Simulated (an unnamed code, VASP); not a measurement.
CdF2: VASP beside the unnamed code

```
Cd F
1.0
     0.00000    2.69400    2.69400
     2.69400    0.00000    2.69400
     2.69400    2.69400    0.00000
Cd F
1 2
Cartesian
  0.0000 0.0000 0.0000
  4.0410 4.0410 4.0410
  1.3470 1.3470 1.3470
```

Alike in both runs: task relaxation of cell and atoms; functional PBEsol; k mesh 9 × 9 × 9; occupations fermi-dirac, width 0.05 eV; no spin polarisation.

|  | VASP | unnamed code |
| --- | --- | --- |
| version | VASP 6.6.1 | unnamed code |
| potentials or method | VASP PAW PBE potentials, release 64 (Cd, F), cutoff 600 eV | all-electron LAPW, scalar-relativistic |

VASP gave:

| Quantity | Value |
| --- | --- |
| relaxed volume (Å³/atom) | 13.10 |
| relaxed length of the cell vector where the two differ most in proportion (Å) | 3.816 |

**Question.** Which values does the unnamed code return?

**Answer.** Relaxed volume (Å³/atom): 13.01; relaxed length of the cell vector where the two differ most in proportion (Å): 3.807.

VASP's potentials were made for PBE, not for PBEsol. The unnamed code ran all-electron here, and VASP with PAW potentials.

Time and hardware:

- unnamed code: 17 s of wall time on 2 threads of an Intel Xeon Platinum 8259CL (Skylake/Cascade Lake), started by `dft run input.yaml --threads 2 --pin off --max-ram 8192MiB --backend cpu --events-out ev --progress --plain --runs-dir out`.

Each run was timed once on a shared host, so it is rough. The unnamed code's time covers its whole relaxation, of 3 steps. The unnamed code was a development build. These times show the scale of the cost.
